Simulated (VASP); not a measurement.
Runs of VASP 6.6.1 on MnO. It takes space group Fm-3m (No. 225, cubic). Conventional cell: a = 4.444 Å, b = 4.444 Å, c = 4.444 Å, α = 90.00°, β = 90.00°, γ = 90.00°. Mn (site symmetry m-3m) has 6 O at 2.22 Å within 2.9 Å. Within 2.9 Å of O (site symmetry m-3m) lie 6 Mn at 2.22 Å. 

```tsv
spin	fixed moment (μB)	gap on the mesh (eV)	pressure (GPa)	moment (μB)
collinear, ferromagnetic start	5.0	-	(b)	5.00
collinear, ferromagnetic start	2.5	-	-27.1	2.50
collinear, ferromagnetic start	-	none	(a)	4.72
collinear, ferromagnetic start	1.25	-	-27.0	1.25
off	-	none	-33.8	-
```

Alike in all rows: task single point; level PBE; potentials or basis VASP PAW PBE potentials, release 64 (Mn_pv, O); cell as given; k mesh 7 × 7 × 7; cutoff (eV) 600; smearing gaussian 0.05 eV.

Problem. Estimate the missing entries.

Solution. (a) -1.0; (b) 5.1.

Caveats: a cell with one magnetic atom can't hold antiferromagnetic order, which such compounds often take (at least some runs); the total moment is fixed, so each spin has its own Fermi level and the state may be an excited one (at least some runs); the cell stands under tension (at least some runs); semilocal functionals often make such compounds metallic where correlation or magnetic order opens a gap, which also shifts bond lengths (at least some runs); the cell stands under pressure (at least some runs); an odd number of electrons without spin polarisation forces a metal (at least some runs); a magnetic or distorted state may lie lower (at least some runs).

A gap of «none» marks levels without a gap at the run's occupations.

Time and hardware: 5 timed runs behind this (PBE single point; inputs of 2 atoms) took 14 to 36 s of wall time each (median 33 s), on one MPI rank of Intel Xeon 8481C. Launch command: `mpirun -np 1 vasp_std > vasp.out`. The hosts were shared, so the times are rough.
